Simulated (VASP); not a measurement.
# Mg3S2O in VASP: a series of runs

Runs on Mg3S2O. Level: PBE. Tasks: single point.

Program: VASP 6.6.1. These are calculated values, not measurements. Logs are shortened: lines on timing, memory, paths and dates and some standing lists are left out, and cuts for length are marked.

### Step 1. The cell of the first run

The typed cell holds 12 atoms: a = 3.715 Å, b = 3.715 Å, c = 14.972 Å, α = 104.33°, β = 75.66°, γ = 89.94°.

### Step 2. Single point, PBE

Contents of INCAR:

```
SYSTEM = Mg3S2O
PREC     = Accurate       ! precision mode
ENCUT    = 520            ! plane-wave cutoff, eV
EDIFF    = 1E-6           ! SCF threshold, eV
ISMEAR   = 0              ! smearing method
SIGMA    = 0.1            ! smearing width, eV
LREAL    = .False.        ! projectors in reciprocal space
LASPH    = .True.         ! aspherical terms in the spheres
NELM     = 60             ! most SCF steps
ALGO     = Normal         ! electronic algorithm
ISIF     = 2              ! what is computed and relaxed
LWAVE    = .False.        ! write WAVECAR
LCHARG   = .False.        ! write CHGCAR
GGA      = PE             ! functional
NBANDS   = 36             ! bands
```

Contents of KPOINTS:

```
regular mesh
0
Gamma
  4 4 1
  0 0 0
```

Contents of POSCAR:

```
Mg3S2O
1.0
    3.6957199223      0.0195690130      0.3745965844
    0.0226751734      3.6951142520     -0.3787904353
    2.2553826731     -2.2402143665     14.6307463564
Mg S O
6 4 2
Direct
    0.3011795487      0.0218800660      0.3536827821
    0.3144982465      0.0088277455      0.8536670585
    1.0218494628      0.3012620910      0.1463517117
    0.0087724880      0.3144056366      0.6462983978
    0.8645524901      0.6547444913      0.0000048250
    0.6546646864      0.8644075066      0.4999969659
    0.4803499732     -0.1839517413      0.1626700727
    0.4908964349     -0.1943370511      0.6627103185
    0.8161062188      0.4803134174      0.3372846622
    0.8056947016      0.4909937309      0.8373330143
    0.0871610898      0.1543552731      0.0000101583
    0.1542746592      0.0870988339      0.4999900332
```

Potentials or basis: VASP PAW PBE potentials, release 64 (Mg, S, O).

Started as:

```
cat potpaw_PBE.64/Mg/POTCAR potpaw_PBE.64/S/POTCAR potpaw_PBE.64/O/POTCAR > POTCAR
mpirun -np 1 vasp_std > vasp.out
```

OUTCAR:

```text
SYSTEM = Mg3S2O
   PREC = Accurate
   ENCUT = 520
   EDIFF = 1E-6
   ISMEAR = 0
   LREAL = .False.
   LASPH = .True.
   NELM = 60
   ISIF = 2
   GGA = PE

 ion  position               nearest neighbor table
   1  0.301  0.022  0.354-  12 2.07   9 2.57   9 2.57   7 2.68   9 2.70   9 2.71   6 2.99   6 2.99

   2  0.314  0.009  0.854-  11 2.07  10 2.57  10 2.57   8 2.68  10 2.70  10 2.71   5 2.99   5 2.99

   3  0.022  0.301  0.146-  11 2.07   7 2.57   7 2.57   9 2.68   7 2.70   7 2.71   5 2.99   5 2.99

   4  0.009  0.314  0.646-  12 2.07   8 2.57   8 2.57  10 2.68   8 2.70   8 2.71   6 2.99   6 2.99

   5  0.865  0.655  0.000-  11 2.03  11 2.03  10 2.42   7 2.43   3 2.99   2 2.99   3 2.99   2 2.99

   6  0.655  0.864  0.500-  12 2.03  12 2.03   8 2.43   9 2.43   1 2.99   4 2.99   1 2.99   4 2.99

   7  0.480  0.816  0.163-   5 2.43   3 2.57   3 2.57   1 2.68   3 2.70   3 2.71
   8  0.491  0.806  0.663-   6 2.43   4 2.57   4 2.57   2 2.68   4 2.70   4 2.71
   9  0.816  0.480  0.337-   6 2.43   1 2.57   1 2.57   3 2.68   1 2.70   1 2.71
  10  0.806  0.491  0.837-   5 2.42   2 2.57   2 2.57   4 2.68   2 2.70   2 2.71
  11  0.087  0.154  0.000-   5 2.03   5 2.03   3 2.07   2 2.07
  12  0.154  0.087  0.500-   6 2.03   6 2.03   1 2.07   4 2.07

  LATTYP: Found a base centered monoclinic cell.
 ALAT       =    32.1722452155
 B/A-ratio  =     0.1633700852
 C/A-ratio  =     0.4654886140
 COS(beta)  =    -0.9882539024

  Lattice vectors:

 A1 = (   5.0680316513,  -8.8059903635, -12.7451818817)
 A2 = (   8.7864267470,  -5.0913070985, -12.7493757326)
 A3 = (  -5.0907068247,   5.1108761115,  13.1239723170)

Analysis of symmetry for initial positions (statically):
=====================================================================
 Subroutine PRICEL returns:
 Original cell was already a primitive cell.

 Routine SETGRP: Setting up the symmetry group for a
 base centered monoclinic supercell.

 Subroutine GETGRP returns: Found  1 space group operations
 (whereof  1 operations were pure point group operations)
 out of a pool of  4 trial point group operations.

The static configuration has the point symmetry C_1 .

Analysis of symmetry for dynamics (positions and initial velocities):
=====================================================================
 Subroutine PRICEL returns:
 Original cell was already a primitive cell.

 Routine SETGRP: Setting up the symmetry group for a
 base centered monoclinic supercell.

 Subroutine GETGRP returns: Found  1 space group operations
 (whereof  1 operations were pure point group operations)
 out of a pool of  4 trial point group operations.

The dynamic configuration has the point symmetry C_1 .

 Subroutine INISYM returns: Found  1 space group operations
 (whereof  1 operations are pure point group operations),
 and found     1 'primitive' translations

----------------------------------------------------------------------------------------

                                     Primitive cell

  volume of cell :     193.4989

  direct lattice vectors                    reciprocal lattice vectors
     3.695719922  0.019569013  0.374596584     0.275007845 -0.006129607 -0.043332004
     0.022675173  3.695114252 -0.378790435    -0.005816499  0.275072830  0.043014930
     2.255382673 -2.240214367 14.630746356    -0.007191720  0.007278582  0.070572317

  length of vectors
     3.714707430  3.714547845 14.972109082     0.278468220  0.278476530  0.071310241

  position of ions in fractional coordinates (direct lattice)
     0.301179549  0.021880066  0.353682782
     0.314498247  0.008827745  0.853667059
     0.021849463  0.301262091  0.146351712
     0.008772488  0.314405637  0.646298398
     0.864552490  0.654744491  0.000004825
     0.654664686  0.864407507  0.499996966
     0.480349973  0.816048259  0.162670073
     0.490896435  0.805662949  0.662710318
     0.816106219  0.480313417  0.337284662
     0.805694702  0.490993731  0.837333014
     0.087161090  0.154355273  0.000010158
     0.154274659  0.087098834  0.499990033

  ion indices of the primitive-cell ions
   primitive index   ion index
                 1           1
                 2           2
                 3           3
                 4           4
                 5           5
                 6           6
                 7           7
                 8           8
                 9           9
                10          10
                11          11
                12          12

----------------------------------------------------------------------------------------

 KPOINTS: regular mesh

Automatic generation of k-mesh.
 Grid dimensions read from file:
 generate k-points for:    4    4    1

 Generating k-lattice:

  Cartesian coordinates                     Fractional coordinates (reciprocal lattice)
     0.068751961 -0.001532402 -0.010833001     0.250000000  0.000000000 -0.000000000
    -0.001454125  0.068768207  0.010753733    -0.000000000  0.250000000  0.000000000
    -0.007191720  0.007278582  0.070572317     0.000000000  0.000000000  1.000000000

  Length of vectors
     0.069617055  0.069619132  0.071310241

  Shift w.r.t. Gamma in fractional coordinates (k-lattice)
     0.000000000  0.000000000  0.000000000

 WARNING: IBZKPT: internal override: KBLOWUP is changed to .FALSE.
      ... skipping the blow-up phase ...

 Subroutine IBZKPT returns following result:
 ===========================================

 Found     10 irreducible k-points:

 Following reciprocal coordinates:
            Coordinates               Weight
  0.000000  0.000000  0.000000      1.000000
  0.250000 -0.000000  0.000000      2.000000
  0.500000 -0.000000  0.000000      1.000000
 -0.000000  0.250000  0.000000      2.000000
  0.250000  0.250000  0.000000      2.000000
  0.500000  0.250000 -0.000000      2.000000
 -0.250000  0.250000  0.000000      2.000000
 -0.000000  0.500000  0.000000      1.000000
  0.250000  0.500000  0.000000      2.000000
  0.500000  0.500000  0.000000      1.000000
   k-points           NKPTS =     10   k-points in BZ     NKDIM =     10   number of bands    NBANDS=     36
   number of dos      NEDOS =    301   number of ions     NIONS =     12
   total plane-waves  NPLWV =  87808
   dimension x,y,z NGX =    28 NGY =   28 NGZ =  112
   dimension x,y,z NGXF=    56 NGYF=   56 NGZF=  224
   ions per type =               6   4   2
   NGX,Y,Z   is equivalent  to a cutoff of  12.53, 12.53, 12.44 a.u.
   NGXF,Y,Z  is equivalent  to a cutoff of  25.06, 25.06, 24.87 a.u.
 SYSTEM =  Mg3S2O
   PREC   = accura    normal or accurate (medium, high low for compatibility)
   ISTART =      0    job   : 0-new  1-cont  2-samecut
   ICHARG =      2    charge: 1-file 2-atom 10-const
   ISPIN  =      1    spin polarized calculation?
   LNONCOLLINEAR =      F non collinear calculations
   LSORBIT =      F    spin-orbit coupling
   LASPH  =      T    aspherical Exc in radial PAW
   ENCUT  =  520.0 eV  38.22 Ry    6.18 a.u.   6.91  6.91 27.84*2*pi/ulx,y,z
   NELM   =     60;   NELMIN=  2; NELMDL= -5     # of ELM steps
   EDIFF  = 0.1E-05   stopping-criterion for ELM
   LREAL  =      F    real-space projection
   EDIFFG = 0.1E-04   stopping-criterion for IOM
   NSW    =      0    number of steps for IOM
   IBRION =     -1    ionic relax: 0-MD 1-quasi-New 2-CG
   NFREE  =      0    steps in history (QN), initial steepest desc. (CG)
   ISIF   =      2    stress and relaxation
   ISYM   =      2    0-nonsym 1-usesym 2-fastsym
   POTIM  = 0.5000    time-step for ionic-motion
   TEBEG  =    0.0;   TEEND  =   0.0 temperature during run
   PSTRESS=    0.0 pullay stress
   NELECT =      48.0000    total number of electrons
   NUPDOWN=      -1.0000    fix difference up-down
   EMIN   =  10.00;   EMAX   =-10.00  energy-range for DOS
   EFERMI =   0.00;   METHOD = LEGACY
   ISMEAR =     0;   SIGMA  =   0.10  broadening in eV -4-tet -1-fermi 0-gaus
   EFERMI_NEDOS =   21; number of points for ismear=-14 and -15
   IALGO  =     38    algorithm
   IMIX   =      4    mixing-type and parameters
     AMIX     =   0.40;   BMIX     =  1.00
     AMIX_MAG =   1.60;   BMIX_MAG =  1.00
  volume/ion in A,a.u.               =      16.12       108.82
  Fermi-wavevector in a.u.,A,eV,Ry     =   1.028638  1.943843 14.396263  1.058095
  Thomas-Fermi vector in A             =   2.162644
   LORBIT       =      0    0 simple, 1 ext, 2 COOP (PROOUT), +10 PAW based schemes
   GGA     = PE    functional components
   LHFCALC =     F    Hartree Fock is set to
   AEXX    =    0.0000 exact exchange contribution
   IVDW    =     0    specifies the selected vdW correction
   LEPSILON=     F    determine dielectric tensor
   LRPA    =     F    only Hartree local field effects (RPA)
 non-spin polarized calculation
 Gauss-broadening in eV      SIGMA  =   0.10
  energy-cutoff  :      520.00
  volume of cell :      193.50
 maximum number of plane-waves:      5233
   NGX = 13   NGY = 13   NGZ = 55

 number of electron      47.9999998 magnetization

 Free energy of the ion-electron system (eV)
  ---------------------------------------------------
  ext. energy  EPLUGINS =         0.00000000
  ---------------------------------------------------
  free energy    TOTEN  =       -56.20919182 eV

  energy without entropy =      -56.20919182  energy(sigma->0) =      -56.20919182

 E-fermi :   3.4281     XC(G=0):  -9.5752

 val. band max:        2.9173453847   @ k =   0.0000   0.0000   0.0000
 cond. band min:       6.1649478517   @ k =   0.0000   0.0000   0.0000
 fundamental gap:      3.2476024670
 Fermi energy:         3.4281472809

 k-point     1 :       0.0000    0.0000    0.0000
  band No.  band energies     occupation
      1     -13.4168      2.00000
      2     -13.4097      2.00000
      3      -9.1314      2.00000
      4      -9.0964      2.00000
      5      -8.2546      2.00000
      6      -8.2328      2.00000
[... 28 lines left out ...]
     35      12.0001      0.00000
     36      12.0522      0.00000

 k-point     2 :       0.2500   -0.0000    0.0000
  band No.  band energies     occupation
      1     -13.3624      2.00000
      2     -13.3481      2.00000
      3      -8.8141      2.00000
      4      -8.8097      2.00000
      5      -8.1503      2.00000
      6      -8.1302      2.00000
[... 28 lines left out ...]
     35      11.0912      0.00000
     36      11.2538      0.00000

 k-point     3 :       0.5000   -0.0000    0.0000
  band No.  band energies     occupation
      1     -13.3138      2.00000
      2     -13.2782      2.00000
      3      -8.3107      2.00000
      4      -8.2736      2.00000
      5      -8.2182      2.00000
      6      -8.2005      2.00000
[... 28 lines left out ...]
     35      10.6796      0.00000
     36      10.7134      0.00000
[... 196 lines left out ...]
 k-point     9 :       0.2500    0.5000    0.0000
  band No.  band energies     occupation
      1     -13.2670      2.00000
      2     -13.2396      2.00000
      3      -8.1080      2.00000
      4      -8.0811      2.00000
      5      -8.0373      2.00000
      6      -8.0168      2.00000
[... 28 lines left out ...]
     35      10.6252      0.00000
     36      10.9474      0.00000

 k-point    10 :       0.5000    0.5000    0.0000
  band No.  band energies     occupation
      1     -13.2128      2.00000
      2     -13.2066      2.00000
      3      -7.8769      2.00000
      4      -7.8723      2.00000
      5      -7.8231      2.00000
      6      -7.8182      2.00000
[... 28 lines left out ...]
     35      10.7768      0.00000
     36      11.1371      0.00000

------------------------ aborting loop because EDIFF is reached ----------------------------------------

  FORCE on cell =-STRESS in cart. coord.  units (eV):
  Direction    XX          YY          ZZ          XY          YZ          ZX
  --------------------------------------------------------------------------------------
  -------------------------------------------------------------------------------------
  Total       -0.3451997     -0.3410869     -0.4073885      0.0011782     -0.0142509      0.0113222
  in kB       -2.8582657     -2.8242113     -3.3731910      0.0097556     -0.1179982      0.0937479
  external PRESSURE =      -3.0185560 kB  Pullay stress =       0.0000000 kB

 VOLUME and BASIS-vectors are now :
 -----------------------------------------------------------------------------
  energy-cutoff  :      520.00
  volume of cell :      193.50
      direct lattice vectors                 reciprocal lattice vectors
     3.695719922  0.019569013  0.374596584     0.275007845 -0.006129607 -0.043332004
     0.022675173  3.695114252 -0.378790435    -0.005816499  0.275072830  0.043014930
     2.255382673 -2.240214367 14.630746356    -0.007191720  0.007278582  0.070572317

 POSITION                                       TOTAL-FORCE (eV/Angst)
 -----------------------------------------------------------------------------------
      1.91126     -0.70558      5.27918        -0.000218     -0.001143      0.002892
      3.08784     -1.87362     12.60425        -0.002722      0.000604      0.009593
      0.41766      0.78577      2.03530        -0.000951     -0.001299     -0.009366
      1.49720     -0.28591      9.34002         0.000205     -0.001665     -0.003088
      3.21000      2.43626      0.07592         0.009956      0.000272      0.002187
      3.56674      2.08680      7.23313         0.000450      0.008516     -0.002262
      2.16063      2.66038      2.25081         0.000556      0.001000      0.010219
      3.32715      1.50201      9.57466        -0.001425      0.003053      0.003735
      3.78770      1.03519      5.05850        -0.000681      0.001743     -0.002903
      4.87726     -0.04576     12.36663         0.002400     -0.002148     -0.011166
      0.32565      0.57204     -0.02567        -0.008869      0.000597     -0.001763
      1.69980     -0.79523      7.34003         0.001298     -0.009531      0.001923
 -----------------------------------------------------------------------------------
    total drift:                                0.001413      0.001453      0.000004

  FREE ENERGIE OF THE ION-ELECTRON SYSTEM (eV)
  ---------------------------------------------------
  free  energy   TOTEN  =       -56.2091918150 eV

  energy  without entropy=      -56.2091918150  energy(sigma->0) =      -56.20919182
```

Wall time 47 s (1 thread of Intel Xeon 6975P-C (Granite Rapids), shared host); peak memory 0.29 GiB.

What came out:

* Free energy: -56.2092 eV
* Pressure: -0.3 GPa
* Largest force: 0.012 eV/Å
* Band gap on the k mesh: 3.25 eV

Forces on the atoms (eV/Å):
```
Mg   0.000 -0.001  0.003
Mg  -0.003  0.001  0.010
Mg  -0.001 -0.001 -0.009
Mg   0.000 -0.002 -0.003
Mg   0.010  0.000  0.002
Mg   0.000  0.009 -0.002
S    0.001  0.001  0.010
S   -0.001  0.003  0.004
S   -0.001  0.002 -0.003
S    0.002 -0.002 -0.011
O   -0.009  0.001 -0.002
O    0.001 -0.010  0.002
```

Caveat: the k points lie up to 0.45 Å⁻¹ apart.

### Step 3. Single point, PBE

Contents of INCAR:

```
  PREC = Accurate
  ENCUT = 520
  EDIFF = 1E-6
  ISMEAR = 0
  SIGMA = 0.1
  LREAL = False
  LASPH = True
  NELM = 80
  ALGO = Normal
  ISIF = 2
  LWAVE = False
  LCHARG = False
  GGA = PE
  NBANDS = 36
```

Contents of KPOINTS:

```
Automatic mesh
0
Gamma
  2 6 6
```

Contents of POSCAR:

```
Mg3S2O
1.0
   14.0232322463      0.0000000000      0.0000000000
    0.0000000000      2.6252848671      2.6279912212
    0.0000000000     -2.6252848671      2.6279912212
Mg S O
6 4 2
Direct
    0.3963173137      0.8317402686      0.3451376692
    0.8963173137      0.3451376692      0.8317402686
    0.6036826863      0.3451376692      0.8317402686
    0.1036826863      0.8317402686      0.3451376692
    0.7500000000      0.8451978862      0.1354426849
    0.2500000000      0.1354426849      0.8451978862
    0.5873300231      0.8465593665      0.3569799541
    0.0873300231      0.3569799541      0.8465593665
    0.4126699769      0.3569799541      0.8465593665
    0.9126699769      0.8465593665      0.3569799541
    0.7500000000      0.3455924378      0.9128287519
    0.2500000000      0.9128287519      0.3455924378
```

Potentials or basis: VASP PAW PBE potentials, release 64 (Mg, S, O).

Started as:

```
cat potpaw_PBE.64/Mg/POTCAR potpaw_PBE.64/S/POTCAR potpaw_PBE.64/O/POTCAR > POTCAR
mpirun -np 1 vasp_std > vasp.out
```

Wall time 1.8 min (1 thread of Intel Xeon 6975P-C (Granite Rapids), shared host); peak memory 0.36 GiB.

Results (log left out):

```
Free energy            : -56.2667 eV
Pressure               : -0.4 GPa
Largest force          : 0.013 eV/Å
Band gap on the k mesh : 3.25 eV
```

Forces on the atoms (eV/Å):
```
Mg  -0.012  0.004  0.001
Mg  -0.012 -0.004  0.001
Mg   0.012 -0.004  0.001
Mg   0.012  0.004  0.001
Mg   0.000  0.010 -0.009
Mg   0.000 -0.010 -0.009
S   -0.005  0.001 -0.001
S   -0.005 -0.001 -0.001
S    0.005 -0.001 -0.001
S    0.005  0.001 -0.001
O    0.000 -0.004  0.008
O    0.000  0.004  0.008
```

Stress tensor (GPa, compression positive):
```
-0.21  0.00  0.00
 0.00 -0.45  0.00
 0.00  0.00 -0.45
```

Levels at points of the mesh, in eV from the valence-band top:
```
           k point  band 21  band 22  band 23  band 24  band 25  band 26  band 27  band 28
(0.00, 0.00, 0.00)    -0.25    -0.25     0.00     0.00     3.25     3.58     4.29     4.93
(0.50, 0.00, 0.00)    -0.11    -0.11    -0.10    -0.10     3.74     3.74     4.02     4.02
(0.00, 0.50, 0.00)    -0.48    -0.41    -0.36    -0.34     4.55     5.12     5.20     5.79
(0.50, 0.50, 0.00)    -0.43    -0.40    -0.35    -0.35     4.51     5.09     5.49     5.74
(0.00, 0.50, 0.50)    -1.46    -1.42    -1.35    -0.86     3.63     3.64     4.66     4.67
(0.50, 0.50, 0.50)    -1.52    -1.52    -1.11    -1.11     3.95     3.95     4.21     4.21
```

A k mesh can miss the band edges.

(Part 1 of 2 ends here.)
